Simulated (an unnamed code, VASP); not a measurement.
Two plane-wave programs on GdO

```
Gd O
1.0
     2.99448    0.00000    0.00000
     0.00000    2.99448    0.00000
     0.00000    0.00000    2.99448
Gd O
1 1
Cartesian
  0.0000 0.0000 0.0000
  1.4972 1.4972 1.4972
```

Alike in both runs: task single point; functional r2SCAN; k mesh 12 × 12 × 12; occupations gaussian, width 0.05 eV; no spin polarisation.

```csv
,VASP,unnamed code
version,VASP 6.6.1,unnamed code
potentials or method,"VASP PAW PBE potentials, release 64 (Gd, O)","scalar-relativistic, plane waves, PAW"
plane-wave cutoff (eV),880,500
valence electrons in the cell,24,24
```

```tsv
	VASP	unnamed code	unnamed code less VASP
gap on the k mesh at the Fermi level (eV)	none	none	-
pressure (GPa)	2.0	1.6	-0.43
```

VASP's potentials were made for PBE, not for r2SCAN. A gap of «none» marks a metal or a gap that the smearing closes. The functional is the same, so the differences come from potentials, cutoffs and numerics. The unnamed code's warnings: look outside group.

Neither program's run includes spin-orbit coupling.

How long it took:

- unnamed code: 30 s of wall time on 2 threads of an Arm Neoverse V2, started by `dft run input.yaml --threads 2 --pin off --max-ram 2662MiB --backend cpu --events-out ev --progress --plain --runs-dir out`.

Each time is that of a single run on a shared host, so it is rough. A run may also have computed things that aren't shown. The unnamed code was a development build.
